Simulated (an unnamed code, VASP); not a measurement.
One calculation of Co, two programs

```
Co
1.0
     2.22460    0.00000    0.00000
     0.00000    2.22460    0.00000
     0.00000    0.00000    2.22460
Co
1
Direct
  0.00000 0.00000 0.00000
```

Alike in both runs: task single point; functional LDA; k mesh 16 × 16 × 16; occupations fermi-dirac, width 0.05 eV; collinear spin.

```csv
,VASP,unnamed code
version,VASP 6.6.1,unnamed code
potentials or method,"VASP PAW LDA potentials, release 64 (Co), cutoff 520 eV","plane waves (420 eV) with PAW, scalar-relativistic"
valence electrons in the cell,9,17
```

The unnamed code gave:

```
pressure (GPa)                                                : 9.0
net moment per atom (μB)                                      : 1.49
size of the moment on the site where the two differ most (μB) : 1.48
```

Problem. What did VASP give for the same quantities?

Solution. Pressure (GPa): 7.1; net moment per atom (μB): 1.43; size of the moment on the site where the two differ most (μB): 1.42.

LDA's correlation is that of Perdew and Zunger in VASP and of Perdew and Wang (1992) in the unnamed code. Site moments also hang on the region over which each program counts them. VASP's potentials hold 9 valence electrons a cell and the unnamed code's 17, so a difference there can come from the potentials and not from the codes.

Cost of the runs:

- unnamed code: 2.3 s of wall time on 2 threads of an Arm Neoverse V2.

Each run was timed once on a shared host, so it is rough. A run may also have computed things that aren't shown. The unnamed code was a development build.
